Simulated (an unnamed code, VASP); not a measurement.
## Two plane-wave programs on MgSe

```xyz
2
Lattice="0.0000 2.9358 2.9358 2.9358 0.0000 2.9358 2.9358 2.9358 0.0000" Properties=species:S:1:pos:R:3 pbc="T T T"
Mg    0.0000    0.0000    0.0000
Se    1.4679    1.4679    1.4679
```

Alike in both runs: functional LDA; k mesh 8 × 8 × 8; occupations gaussian, width 0.02 eV; no spin polarisation.

The unnamed code relaxed the structure, and its values are those at the end. VASP's run is a single point on that final structure, the one shown.

```csv
,VASP,unnamed code
version,VASP 6.6.1,unnamed code
potentials or method,"VASP PAW LDA potentials, release 64 (Mg, Se), cutoff 600 eV","scalar-relativistic, plane waves, PAW"
valence electrons in the cell,8,26
```

```csv
,VASP,unnamed code,unnamed code less VASP
gap on the k mesh at the Fermi level (eV),2.57,2.55,-0.018
least direct gap on the mesh (eV),2.57,2.55,-0.018
pressure (GPa),-0.2,0.0,+0.16
```

The unnamed code warns that its potentials were made for another functional, while VASP's fit it. LDA's correlation is that of Perdew and Zunger in VASP and of Perdew and Wang (1992) in the unnamed code. VASP's potentials hold 8 valence electrons a cell and the unnamed code's 26, so a difference there can come from the potentials and not from the codes.

How long it took:

|  | unnamed code | VASP |
| --- | --- | --- |
| wall time | 1.1 s | not given |
| run on | 4 threads | 1 core |
| processor | AMD EPYC 9R45 (Zen 5) | Intel Xeon 8259CL |
| launch command | `dft run input.yaml --threads 4 --pin off --max-ram 10240MiB --backend cpu --events-out ev --progress --plain --runs-dir out` | `mpirun -np 1 vasp_std > vasp.out` |

Each time is that of a single run on a shared host, so it is rough. The unnamed code's time covers its whole relaxation, of 4 steps. The unnamed code was a development build.
